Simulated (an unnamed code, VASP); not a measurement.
One calculation of BN, two programs

File POSCAR:

```
BN
1.0
    2.5434023100      0.0000000000      0.0000000000
   -1.2717011500      2.2026510100      0.0000000000
    0.0000000000      0.0000000000      4.2069931500
B N
2 2
Direct
    0.6666666700      0.3333333300      0.0001583200
    0.3333333300      0.6666666700      0.5001583200
    0.6666666700      0.3333333300      0.3748416800
    0.3333333300      0.6666666700      0.8748416800
```

INCAR.step1

```
SYSTEM = BN
PREC     = Accurate       ! precision mode
ENCUT    = 520            ! plane-wave cutoff, eV
EDIFF    = 1E-5           ! SCF threshold, eV
ISMEAR   = -1             ! smearing method
SIGMA    = 0.02           ! smearing width, eV
LREAL    = .False.        ! projectors in reciprocal space
LASPH    = .True.         ! aspherical terms in the spheres
NELM     = 100            ! most SCF steps
ALGO     = Normal         ! electronic algorithm
ISIF     = 2              ! what is computed and relaxed
LWAVE    = .True.         ! write WAVECAR
LCHARG   = .False.        ! write CHGCAR
NBANDS   = 16             ! bands
GGA      = PE             ! functional
```

INCAR.step2

```
SYSTEM = BN
PREC     = Accurate       ! precision mode
ENCUT    = 520            ! plane-wave cutoff, eV
EDIFF    = 1E-6           ! SCF threshold, eV
ISMEAR   = -1             ! smearing method
SIGMA    = 0.02           ! smearing width, eV
LREAL    = .False.        ! projectors in reciprocal space
LASPH    = .True.         ! aspherical terms in the spheres
NELM     = 100            ! most SCF steps
ALGO     = Normal         ! electronic algorithm
ISIF     = 2              ! what is computed and relaxed
LWAVE    = .False.        ! write WAVECAR
LCHARG   = .False.        ! write CHGCAR
GGA      = PE             ! functional
LHFCALC  = .True.         ! exact exchange
AEXX     = 0.25           ! exact-exchange fraction
PRECFOCK = Normal       
NBANDS   = 16             ! bands
ISTART   = 1
```

File KPOINTS:

```
Automatic mesh
0
Gamma
  6 6 4
  0 0 0
```

Input for the unnamed code:

```yaml
crystal:
  lattice:
    - [2.5434023, 0.0, 0.0]
    - [-1.27170115, 2.20265101, 0.0]
    - [0.0, 0.0, 4.20699314]
  atoms:
    - { symbol: B, position: [0.66666667, 0.33333333, 0.00015832] }
    - { symbol: B, position: [0.33333333, 0.66666667, 0.50015832] }
    - { symbol: "N", position: [0.66666667, 0.33333333, 0.37484168] }
    - { symbol: "N", position: [0.33333333, 0.66666667, 0.87484168] }
  symmetry: { tolerance: 0.0003 }
hamiltonian:
  xc: pbe0
  pseudopotentials: { kind: paw, paw: { folder: soft_1 } }
basis:
  ecutwfc: 420
magnetization:
  spin_polarized: false
scf:
  occupations: { method: fermi_dirac, width: 0.02 }
kpoints:
  mp_grid: { grid: [6, 6, 4], shift: [0, 0, 0] }
output:
  forces: true
  stress: true
  eigenvalues: true
  bader: true
  populations: true
  elf: true
  write_potential: true
  write_density: true
  volumetric_format: npy
  dos:
    e_range: [-12, 8]
    de: 0.05
    projected: { site_lists: { B: [B], "N": ["N"] } }
```

Alike in both runs: task single point; functional PBE0; k mesh 6 × 6 × 4; occupations fermi-dirac, width 0.02 eV; no spin polarisation.

|  | VASP | unnamed code |
| --- | --- | --- |
| version | VASP 6.6.1 | unnamed code |
| potentials or method | VASP PAW PBE potentials, release 64 (B, N) | PAW plane waves |
| plane-wave cutoff (eV) | 520 | 420 |
| valence electrons in the cell | 16 | 16 |

```csv
,VASP,unnamed code,unnamed code less VASP
gap on the k mesh at the Fermi level (eV),7.30,7.30,-0.002
pressure (GPa),-3.7,-4.3,-0.61
"traceless stress, the component that is largest in VASP (GPa)",-0.49,-0.44,+0.056
rms of the force components (eV/Å),0.001,0.004,+0.0027
```

Atom by atom the forces differ by 0.003 eV/Å (rms over components). The unnamed code's warnings: stress exchange threshold loose, stress scf threshold loose.

The k mesh is coarse, so the values compare programs but aren't converged.

Time and hardware:

|  | unnamed code | VASP |
| --- | --- | --- |
| wall time | 20 s | not given |
| run on | 2 threads | 1 core |
| processor | Arm Neoverse V2 | Intel Xeon 6975P-C (Granite Rapids) |
| launch command | `dft run input.yaml --threads 2 --pin off --max-ram 5632MiB --backend cpu --events-out ev --progress --plain --runs-dir out` | `mpirun -np 1 vasp_std > vasp.out` |

Each run was timed once on a host shared with other jobs, which can slow it. A run may also have computed things that aren't shown. The unnamed code was a development build.
